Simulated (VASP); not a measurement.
# VO2 (P4_2/mnm) in VASP: notebook

Runs on VO2. Level: PBE. Tasks: single point, relaxation of shape and atoms at fixed volume.

Program: VASP 6.6.1. These are calculated values, not measurements. Logs are shortened: lines on timing, memory, paths and dates and some standing lists are left out, and cuts for length are marked.

## 1. The cell of the first run

The structure is tetragonal, space group P4_2/mnm (No. 136). Conventional cell: a = 4.681 Å, b = 4.681 Å, c = 2.804 Å, α = 90.00°, β = 90.00°, γ = 90.00°. Within 2.6 Å of V (site symmetry mmm) lie 6 O at 1.92 to 1.99 Å. O (site symmetry m2m) has 3 V at 1.92 to 1.99 Å and 11 O at 2.64 to 2.80 Å within 2.9 Å.

## 2. Single point, PBE (10.24 Å³/atom)

INCAR

```
SYSTEM = VO2
PREC = Accurate
ENCUT = 600
EDIFF = 1E-6
ISMEAR = 0
SIGMA = 0.05
LREAL = .False.
LASPH = .True.
NELM = 120
ALGO = Normal
ISIF = 2
LWAVE = .False.
LCHARG = .True.
GGA = PE
LELF = .True.
LVHAR = .True.
NBANDS = 34
GGA_COMPAT = .False.
```

KPOINTS

```
regular mesh
0
Gamma
  6 6 10
  0 0 0
```

POSCAR

```
VO2
1.0
    4.6812639056      0.0000000000      0.0000000000
    0.0000000000      4.6812639056      0.0000000000
    0.0000000000      0.0000000000      2.8044783057
V O
2 4
Direct
    0.0000000000      0.0000000000      0.0000000000
    0.5000000000      0.5000000000      0.5000000000
    0.3007955531      0.3007955531      0.0000000000
    0.1992044469      0.8007955531      0.5000000000
    0.6992044469      0.6992044469      0.0000000000
    0.8007955531      0.1992044469      0.5000000000
```

Potentials or basis: VASP PAW PBE potentials, release 64 (V_sv, O).

Run with:

```console
cat potpaw_PBE.64/V_sv/POTCAR potpaw_PBE.64/O/POTCAR > POTCAR
mpirun -np 1 vasp_std > vasp.out
```

OUTCAR:

```text
SYSTEM = VO2
   PREC = Accurate
   ENCUT = 600
   EDIFF = 1E-6
   ISMEAR = 0
   LREAL = .False.
   LASPH = .True.
   NELM = 120
   ISIF = 2
   GGA = PE

 ion  position               nearest neighbor table
   1  0.000  0.000  0.000-   4 1.92   6 1.92   4 1.92   6 1.92   5 1.99   3 1.99
   2  0.500  0.500  0.500-   3 1.92   5 1.92   3 1.92   5 1.92   4 1.99   6 1.99
   3  0.301  0.301  0.000-   2 1.92   2 1.92   1 1.99
   4  0.199  0.801  0.500-   1 1.92   1 1.92   2 1.99
   5  0.699  0.699  0.000-   2 1.92   2 1.92   1 1.99
   6  0.801  0.199  0.500-   1 1.92   1 1.92   2 1.99

  LATTYP: Found a simple tetragonal cell.
 ALAT       =     4.6812639056
 C/A-ratio  =     0.5990857090

  Lattice vectors:

 A1 = (   4.6812639056,   0.0000000000,   0.0000000000)
 A2 = (   0.0000000000,   4.6812639056,   0.0000000000)
 A3 = (   0.0000000000,   0.0000000000,   2.8044783057)

Analysis of symmetry for initial positions (statically):
=====================================================================
 Subroutine PRICEL returns:
 Original cell was already a primitive cell.

 Routine SETGRP: Setting up the symmetry group for a
 simple tetragonal supercell.

 Subroutine GETGRP returns: Found 16 space group operations
 (whereof  8 operations were pure point group operations)
 out of a pool of 16 trial point group operations.

The static configuration has the point symmetry D_2h.
 The point group associated with its full space group is D_4h.

Analysis of symmetry for dynamics (positions and initial velocities):
=====================================================================
 Subroutine PRICEL returns:
 Original cell was already a primitive cell.

 Routine SETGRP: Setting up the symmetry group for a
 simple tetragonal supercell.

 Subroutine GETGRP returns: Found 16 space group operations
 (whereof  8 operations were pure point group operations)
 out of a pool of 16 trial point group operations.

The dynamic configuration has the point symmetry D_2h.
 The point group associated with its full space group is D_4h.

 Subroutine INISYM returns: Found 16 space group operations
 (whereof  8 operations are pure point group operations),
 and found     1 'primitive' translations

----------------------------------------------------------------------------------------

                                     Primitive cell

  volume of cell :      61.4580

  direct lattice vectors                    reciprocal lattice vectors
     4.681263906  0.000000000  0.000000000     0.213617523  0.000000000  0.000000000
     0.000000000  4.681263906  0.000000000     0.000000000  0.213617523  0.000000000
     0.000000000  0.000000000  2.804478306     0.000000000  0.000000000  0.356572557

  length of vectors
     4.681263906  4.681263906  2.804478306     0.213617523  0.213617523  0.356572557

  position of ions in fractional coordinates (direct lattice)
     0.000000000  0.000000000  0.000000000
     0.500000000  0.500000000  0.500000000
     0.300795553  0.300795553  0.000000000
     0.199204447  0.800795553  0.500000000
     0.699204447  0.699204447  0.000000000
     0.800795553  0.199204447  0.500000000

  ion indices of the primitive-cell ions
   primitive index   ion index
                 1           1
                 2           2
                 3           3
                 4           4
                 5           5
                 6           6

----------------------------------------------------------------------------------------

 KPOINTS: regular mesh

Automatic generation of k-mesh.
 Grid dimensions read from file:
 generate k-points for:    6    6   10

 Generating k-lattice:

  Cartesian coordinates                     Fractional coordinates (reciprocal lattice)
     0.035602920  0.000000000  0.000000000     0.166666667  0.000000000  0.000000000
     0.000000000  0.035602920  0.000000000     0.000000000  0.166666667  0.000000000
     0.000000000  0.000000000  0.035657256     0.000000000  0.000000000  0.100000000

  Length of vectors
     0.035602920  0.035602920  0.035657256

  Shift w.r.t. Gamma in fractional coordinates (k-lattice)
     0.000000000  0.000000000  0.000000000

 Subroutine IBZKPT returns following result:
 ===========================================

 Found     60 irreducible k-points:

 Following reciprocal coordinates:
            Coordinates               Weight
  0.000000  0.000000  0.000000      1.000000
  0.166667  0.000000  0.000000      4.000000
  0.333333  0.000000  0.000000      4.000000
  0.500000  0.000000  0.000000      2.000000
  0.166667  0.166667  0.000000      4.000000
  0.333333  0.166667  0.000000      8.000000
[... 16 lines left out ...]
  0.333333  0.000000  0.200000      8.000000
  0.500000  0.000000  0.200000      4.000000
 [... further k-points ...]
   k-points           NKPTS =     60   k-points in BZ     NKDIM =     60   number of bands    NBANDS=     34
   number of dos      NEDOS =    301   number of ions     NIONS =      6
   total plane-waves  NPLWV =  38400
   dimension x,y,z NGX =    40 NGY =   40 NGZ =   24
   dimension x,y,z NGXF=    80 NGYF=   80 NGZF=   48
   ions per type =               2   4
   NGX,Y,Z   is equivalent  to a cutoff of  14.21, 14.21, 14.23 a.u.
   NGXF,Y,Z  is equivalent  to a cutoff of  28.41, 28.41, 28.45 a.u.
 SYSTEM =  VO2
   PREC   = accura    normal or accurate (medium, high low for compatibility)
   ISTART =      0    job   : 0-new  1-cont  2-samecut
   ICHARG =      2    charge: 1-file 2-atom 10-const
   ISPIN  =      1    spin polarized calculation?
   LNONCOLLINEAR =      F non collinear calculations
   LSORBIT =      F    spin-orbit coupling
   LASPH  =      T    aspherical Exc in radial PAW
   ENCUT  =  600.0 eV  44.10 Ry    6.64 a.u.   9.35  9.35  5.60*2*pi/ulx,y,z
   NELM   =    120;   NELMIN=  2; NELMDL= -5     # of ELM steps
   EDIFF  = 0.1E-05   stopping-criterion for ELM
   LREAL  =      F    real-space projection
   EDIFFG = 0.1E-04   stopping-criterion for IOM
   NSW    =      0    number of steps for IOM
   IBRION =     -1    ionic relax: 0-MD 1-quasi-New 2-CG
   NFREE  =      0    steps in history (QN), initial steepest desc. (CG)
   ISIF   =      2    stress and relaxation
   ISYM   =      2    0-nonsym 1-usesym 2-fastsym
   POTIM  = 0.5000    time-step for ionic-motion
   TEBEG  =    0.0;   TEEND  =   0.0 temperature during run
   PSTRESS=    0.0 pullay stress
   NELECT =      50.0000    total number of electrons
   NUPDOWN=      -1.0000    fix difference up-down
   EMIN   =  10.00;   EMAX   =-10.00  energy-range for DOS
   EFERMI =   0.00;   METHOD = LEGACY
   ISMEAR =     0;   SIGMA  =   0.05  broadening in eV -4-tet -1-fermi 0-gaus
   EFERMI_NEDOS =   21; number of points for ismear=-14 and -15
   IALGO  =     38    algorithm
   IMIX   =      4    mixing-type and parameters
     AMIX     =   0.40;   BMIX     =  1.00
     AMIX_MAG =   1.60;   BMIX_MAG =  1.00
  volume/ion in A,a.u.               =      10.24        69.12
  Fermi-wavevector in a.u.,A,eV,Ry     =   1.528289  2.888047 31.778668  2.335666
  Thomas-Fermi vector in A             =   2.636068
   LORBIT       =      0    0 simple, 1 ext, 2 COOP (PROOUT), +10 PAW based schemes
   GGA     = PE    functional components
   LHFCALC =     F    Hartree Fock is set to
   AEXX    =    0.0000 exact exchange contribution
   IVDW    =     0    specifies the selected vdW correction
   LEPSILON=     F    determine dielectric tensor
   LRPA    =     F    only Hartree local field effects (RPA)
 non-spin polarized calculation
 Gauss-broadening in eV      SIGMA  =   0.05
  energy-cutoff  :      600.00
  volume of cell :       61.46
 maximum number of plane-waves:      2080
 NGX is ok and might be reduce to    40
   NGX = 19   NGY = 19   NGZ = 11

 number of electron      50.0000026 magnetization

 Free energy of the ion-electron system (eV)
  ---------------------------------------------------
  ext. energy  EPLUGINS =         0.00000000
  ---------------------------------------------------
  free energy    TOTEN  =       -51.75019532 eV

  energy without entropy =      -51.74197498  energy(sigma->0) =      -51.74608515

 E-fermi :   5.9711     XC(G=0): -11.5471

 val. band max:        5.9678918553   @ k =   0.5000   0.1667   0.1000
 cond. band min:       5.9751986628   @ k =   0.3333   0.3333   0.3000
 fundamental gap:      0.0073068075
 Fermi energy:         5.9711371643

 k-point     1 :       0.0000    0.0000    0.0000
  band No.  band energies     occupation
      1     -59.8254      2.00000
      2     -59.8185      2.00000
      3     -33.6525      2.00000
      4     -33.6525      2.00000
      5     -33.6432      2.00000
      6     -33.6293      2.00000
[... 26 lines left out ...]
     33       9.9223      0.00000
     34      10.7000      0.00000

 k-point     2 :       0.1667    0.0000    0.0000
  band No.  band energies     occupation
      1     -59.8250      2.00000
      2     -59.8190      2.00000
      3     -33.6509      2.00000
      4     -33.6509      2.00000
      5     -33.6423      2.00000
      6     -33.6302      2.00000
[... 26 lines left out ...]
     33       9.8668      0.00000
     34      10.5134      0.00000

 k-point     3 :       0.3333    0.0000    0.0000
  band No.  band energies     occupation
      1     -59.8237      2.00000
      2     -59.8202      2.00000
      3     -33.6476      2.00000
      4     -33.6475      2.00000
      5     -33.6397      2.00000
      6     -33.6328      2.00000
[... 26 lines left out ...]
     33       9.7407      0.00000
     34       9.9819      0.00000

 k-point     4 :       0.5000    0.0000    0.0000
  band No.  band energies     occupation
      1     -59.8220      2.00000
      2     -59.8220      2.00000
      3     -33.6458      2.00000
      4     -33.6458      2.00000
      5     -33.6362      2.00000
      6     -33.6362      2.00000
[... 26 lines left out ...]
     33       9.6557      0.00000
     34       9.6557      0.00000

 k-point     5 :       0.1667    0.1667    0.0000
  band No.  band energies     occupation
      1     -59.8246      2.00000
      2     -59.8194      2.00000
      3     -33.6532      2.00000
      4     -33.6472      2.00000
      5     -33.6415      2.00000
      6     -33.6310      2.00000
[... 621 lines left out ...]
 k-point    22 :       0.1667    0.0000    0.2000
  band No.  band energies     occupation
      1     -59.8110      2.00000
      2     -59.8062      2.00000
      3     -33.7735      2.00000
      4     -33.7644      2.00000
      5     -33.6373      2.00000
      6     -33.6373      2.00000
[... 26 lines left out ...]
     33       9.5553      0.00000
     34      10.3155      0.00000

 k-point    23 :       0.3333    0.0000    0.2000
  band No.  band energies     occupation
      1     -59.8100      2.00000
      2     -59.8072      2.00000
      3     -33.7725      2.00000
      4     -33.7672      2.00000
      5     -33.6345      2.00000
      6     -33.6345      2.00000
[... 26 lines left out ...]
     33       9.6156      0.00000
     34      10.2435      0.00000

 k-point    24 :       0.5000    0.0000    0.2000
  band No.  band energies     occupation
      1     -59.8086      2.00000
      2     -59.8086      2.00000
      3     -33.7703      2.00000
      4     -33.7703      2.00000
      5     -33.6330      2.00000
      6     -33.6330      2.00000
[... 26 lines left out ...]
     33       9.9239      0.00000
     34       9.9239      0.00000

 [... further k-points ...]

------------------------ aborting loop because EDIFF is reached ----------------------------------------

  FORCE on cell =-STRESS in cart. coord.  units (eV):
  Direction    XX          YY          ZZ          XY          YZ          ZX
  --------------------------------------------------------------------------------------
  -------------------------------------------------------------------------------------
  Total       -2.9253710     -2.9253710     -2.7031372     -0.0000000      0.0000000      0.0000000
  in kB      -76.2628786    -76.2628786    -70.4693607     -0.0000000      0.0000000      0.0000000
  external PRESSURE =     -74.3317060 kB  Pullay stress =       0.0000000 kB

 VOLUME and BASIS-vectors are now :
 -----------------------------------------------------------------------------
  energy-cutoff  :      600.00
  volume of cell :       61.46
      direct lattice vectors                 reciprocal lattice vectors
     4.681263906  0.000000000  0.000000000     0.213617523  0.000000000  0.000000000
     0.000000000  4.681263906  0.000000000     0.000000000  0.213617523  0.000000000
     0.000000000  0.000000000  2.804478306     0.000000000  0.000000000  0.356572557

 POSITION                                       TOTAL-FORCE (eV/Angst)
 -----------------------------------------------------------------------------------
      0.00000      0.00000      0.00000         0.000000      0.000000      0.000000
      2.34063      2.34063      1.40224         0.000000      0.000000      0.000000
      1.40810      1.40810      0.00000        -0.032280     -0.032280     -0.000000
      0.93253      3.74874      1.40224         0.032280     -0.032280     -0.000000
      3.27316      3.27316      0.00000         0.032280      0.032280      0.000000
      3.74874      0.93253      1.40224        -0.032280      0.032280      0.000000
 -----------------------------------------------------------------------------------
    total drift:                               -0.000000      0.000000     -0.000000

  FREE ENERGIE OF THE ION-ELECTRON SYSTEM (eV)
  ---------------------------------------------------
  free  energy   TOTEN  =       -51.7501953202 eV

  energy  without entropy=      -51.7419749792  energy(sigma->0) =      -51.74608515
```

It took 3.6 min on 1 thread of Intel Xeon 8259CL, shared host; peak memory 0.27 GiB.

Results:

- Free energy: -51.7502 eV
- Pressure: -7.4 GPa
- Largest force: 0.046 eV/Å
- Band gap on the k mesh: zero (bands 25 and 26 overlap by 1.25 eV)

Forces on the atoms (eV/Å):
```
V    0.000  0.000  0.000
V    0.000  0.000  0.000
O   -0.032 -0.032  0.000
O    0.032 -0.032  0.000
O    0.032  0.032  0.000
O   -0.032  0.032  0.000
```

Caveat: the cell stands under tension; the run has no spin polarisation; semilocal functionals often make such compounds metallic where correlation or magnetic order opens a gap, which also shifts bond lengths. With open d or f shells a metallic result of PBE can be an artefact of self-interaction; +U or a hybrid may open a gap.

(Continued in part 2 of 2.)
